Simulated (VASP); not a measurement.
Wanted: the native input for a VASP 6.6.1 run.

- Task: single point
- Functional: PBE
- Potentials or basis: VASP PAW PBE potentials, release 64 (Co)
- Cutoff: 520 eV
- k mesh: 15 × 15 × 8
- Occupations: fermi-dirac, width 0.08 eV
- Spin: no spin polarisation
- Dipole correction: no
- Further INCAR settings: ALGO = Normal; EDIFF = 1e-06; NBANDS = 16

The structure of Co lies in POSCAR:

```
Co
1.0
    2.7010147709      0.0000000000      0.0000000000
   -1.3505073854      2.3391474075      0.0000000000
    0.0000000000      0.0000000000      4.3841668725
Co
2
Direct
    0.3333333333      0.6666666667      0.2500000000
    0.6666666667      0.3333333333      0.7500000000
```

This cell differs from its parent crystal: volume scaled by 1.25.

The input as run:

INCAR

```
PREC     = Accurate       # precision mode
ENCUT    = 520            # plane-wave cutoff, eV
EDIFF    = 1E-6           # SCF threshold, eV
ISMEAR   = -1             # smearing method
SIGMA    = 0.08           # smearing width, eV
LREAL    = False          # projectors in reciprocal space
LASPH    = True           # aspherical terms in the spheres
NELM     = 80             # most SCF steps
ALGO     = Normal         # electronic algorithm
ISIF     = 2              # what is computed and relaxed
LWAVE    = False          # write WAVECAR
LCHARG   = False          # write CHGCAR
GGA      = PE             # functional
NBANDS   = 16             # bands
```

KPOINTS

```
regular mesh
0
Gamma
  15 15 8
```

Potentials or basis: VASP PAW PBE potentials, release 64 (Co).

Run with:

```console
$ cat potpaw_PBE.64/Co/POTCAR > POTCAR
$ mpirun -np 1 vasp_std > vasp.out
```

Results of the run:

```
Pressure               : -35.8 GPa
Band gap on the k mesh : zero (band 9 reaches 7.16 eV, above the bottom of band 10 at 6.19 eV)
```

Caveat: the run has no spin polarisation.

Run time: 31 s on 1 thread of Intel Xeon 6975P-C, on a shared host, peak memory 0.17 GiB.
